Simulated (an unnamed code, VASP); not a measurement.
## SnO2: VASP beside the unnamed code

The input POSCAR:

```
SnO2
1.0
    4.7880040000      0.0000000000      0.0000000000
    0.0000000000      4.8665820000      0.0000000000
    0.0000000000      0.0000000000      3.2408980000
Sn O
2 4
Direct
    0.5000000000      0.5000000000      0.5000000000
    0.0000000000      0.0000000000      0.0000000000
    0.2918550000      0.3210420000      0.0000000000
    0.7918550000      0.1789580000      0.5000000000
    0.2081450000      0.8210420000      0.5000000000
    0.7081450000      0.6789580000      0.0000000000
```

INCAR.step1

```
ALGO = Normal
EDIFF = 1E-4
ENCUT = 520
GGA = PE
ISMEAR = -1
LASPH = T
LCHARG = F
LREAL = F
LWAVE = T
NBANDS = 35
NELM = 80
PREC = Accurate
SIGMA = 0.01
```

The input INCAR.step2:

```
ALGO = Normal
EDIFF = 1E-8
ENCUT = 520
ISIF = 2
ISMEAR = -1
ISTART = 1
LASPH = T
LCHARG = F
LEFG = T
LMIXTAU = T
LREAL = F
LWAVE = F
METAGGA = R2SCAN
NBANDS = 35
NELM = 80
PREC = Accurate
SIGMA = 0.01
```

File KPOINTS:

```
k-points
0
Gamma
  7 7 10
```

Input for the unnamed code:

```yaml
crystal:
  lattice:
    - [4.788004, 0.0, 0.0]
    - [0.0, 4.866582, 0.0]
    - [0.0, 0.0, 3.240898]
  atoms:
    - { symbol: Sn, position: [0.5, 0.5, 0.5] }
    - { symbol: Sn, position: [0.0, 0.0, 0.0] }
    - { symbol: O, position: [0.291855, 0.321042, 0.0] }
    - { symbol: O, position: [0.791855, 0.178958, 0.5] }
    - { symbol: O, position: [0.208145, 0.821042, 0.5] }
    - { symbol: O, position: [0.708145, 0.678958, 0.0] }
kpoints:
  mp_grid: { grid: [7, 7, 10] }
scf:
  occupations: { method: fermi_dirac, width: 0.01 }
hamiltonian:
  xc: r2scan
  pseudopotentials: { kind: paw }
output:
  forces: true
  stress: true
  populations: true
  efg:
    quadrupole_moments_barn: { Sn: -0.132, O: -0.02558 }
    contact_densities: true
```

Alike in both runs: task electric field gradients; functional r2SCAN; k mesh 7 × 7 × 10; occupations fermi-dirac, width 0.01 eV; no spin polarisation.

```csv
,VASP,unnamed code
version,VASP 6.6.1,unnamed code
potentials or method,"VASP PAW PBE potentials, release 64 (Sn_d, O)","plane-wave PAW, scalar-relativistic"
plane-wave cutoff (eV),520,500
valence electrons in the cell,52,52
```

The unnamed code gave:

- gap on the k mesh at the Fermi level (eV): 1.40
- pressure (GPa): -8.2
- traceless stress, the component that is largest in VASP (GPa): -1.28
- rms of the force components (eV/Å): 0.063
- size of Vzz on the site where it differs most (V/Å²): 50.5

Which values does VASP return?

gap on the k mesh at the Fermi level (eV): 1.42; pressure (GPa): -7.3; traceless stress, the component that is largest in VASP (GPa): -0.96; rms of the force components (eV/Å): 0.056; size of Vzz on the site where it differs most (V/Å²): 53.5.

VASP's potentials were made for PBE, not for r2SCAN. Atom by atom the forces differ by 0.014 eV/Å (rms over components).

Run times:

|  | VASP | unnamed code |
| --- | --- | --- |
| wall time | not given | 68 s |
| run on | 1 core | 1 thread |
| processor | virtual AMD Turin | Arm Neoverse N1 |
| launch command | `mpirun -np 1 vasp_std > vasp.out` | `dft run input.yaml --threads 1 --pin off --max-ram 3072MiB --backend cpu --events-out ev --progress --plain --runs-dir out` |

Each time is that of a single run on a host shared with other jobs, which can slow it. A time includes anything else that the run computed. The unnamed code was a development build.
